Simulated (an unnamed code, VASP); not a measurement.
MnNi3: VASP beside the unnamed code

INCAR

```
PREC     = Accurate       # precision mode
ENCUT    = 520            # plane-wave cutoff, eV
EDIFF    = 1E-6           # SCF threshold, eV
ISMEAR   = 0              # smearing method
SIGMA    = 0.05           # smearing width, eV
LREAL    = False          # projectors in reciprocal space
LASPH    = True           # aspherical terms in the spheres
NELM     = 150            # most SCF steps
ALGO     = Normal         # electronic algorithm
ISIF     = 2              # what is computed and relaxed
LWAVE    = False          # write WAVECAR
LCHARG   = True           # write CHGCAR
ISPIN    = 2              # spin polarisation
MAGMOM   = 2.98 0.51 0.51 0.51 # initial moments
LORBIT   = 11             # projections on sites
LMAXMIX  = 4              # l up to which the mixer works
GGA      = CA             # functional
LELF     = True           # ELF
LVHAR    = True         
NBANDS   = 34             # bands
```

KPOINTS

```
regular mesh
0
Gamma
  12 12 12
```

File POSCAR:

```
MnNi3
1.0
    3.4791937939      0.0000000000      0.0000000000
    0.0000000000      3.4791937939      0.0000000000
    0.0000000000      0.0000000000      3.4791937939
Mn Ni
1 3
Direct
    0.0000000000      0.0000000000      0.0000000000
    0.0000000000      0.5000000000      0.5000000000
    0.5000000000      0.0000000000      0.5000000000
    0.5000000000      0.5000000000      0.0000000000
```

Input for the unnamed code:

```yaml
crystal:
  lattice:
    - [3.4791937939, 0.0, 0.0]
    - [0.0, 3.4791937939, 0.0]
    - [0.0, 0.0, 3.4791937939]
  atoms:
    - { symbol: Mn, position: [0.0, 0.0, 0.0], spin: 2.98 }
    - { symbol: Ni, position: [0.0, 0.5, 0.5], spin: 0.51 }
    - { symbol: Ni, position: [0.5, 0.0, 0.5], spin: 0.51 }
    - { symbol: Ni, position: [0.5, 0.5, 0.0], spin: 0.51 }
basis:
  ecutwfc: 420
  ecutrho_ratio: 4
kpoints:
  mp_grid: { grid: [12, 12, 12] }
hamiltonian:
  xc: lda
scf:
  occupations: { method: gaussian, width: 0.05 }
output:
  forces: true
  stress: true
  eigenvalues: true
  populations: true
magnetization:
  spin_polarized: true
```

Alike in both runs: task single point; functional LDA; k mesh 12 × 12 × 12; occupations gaussian, width 0.05 eV; collinear spin.

|  | VASP | unnamed code |
| --- | --- | --- |
| version | VASP 6.6.1 | unnamed code |
| potentials or method | VASP PAW LDA potentials, release 64 (Mn_pv, Ni) | scalar-relativistic, plane waves, PAW |
| plane-wave cutoff (eV) | 520 | 420 |
| valence electrons in the cell | 43 | 69 |

VASP gave:

| Item | Value |
| --- | --- |
| gap on the k mesh at the Fermi level (eV) | none |
| pressure (GPa) | -4.9 |
| net moment per atom (μB) | 1.01 |
| size of the moment on the site where the two differ most (μB) | 0.41 |

Question: Which values does the unnamed code return?

Answer: gap on the k mesh at the Fermi level (eV): none; pressure (GPa): -4.3; net moment per atom (μB): 1.07; size of the moment on the site where the two differ most (μB): 0.48.

LDA's correlation is that of Perdew and Zunger in VASP and of Perdew and Wang (1992) in the unnamed code. Site moments also hang on the region over which each program counts them. A gap of «none» marks a metal or a gap that the smearing closes. VASP's potentials hold 43 valence electrons a cell and the unnamed code's 69, so a difference there can come from the potentials and not from the codes.

Cost of the runs:

|  | VASP | unnamed code |
| --- | --- | --- |
| wall time | not given | 9.3 s |
| run on | 1 core | 2 threads |
| processor | Intel Xeon 6975P-C (Granite Rapids) | Intel Xeon 6975P-C (Granite Rapids) |
| launch command | `mpirun -np 1 vasp_std > vasp.out` | `dft run input.yaml --threads 2 --pin off --max-ram 5120MiB --backend cpu --events-out ev --progress --plain --runs-dir out` |

Each run was timed once on a host shared with other jobs, which can slow it. A run may also have computed things that aren't shown. The unnamed code was a development build. These times show the scale of the cost.
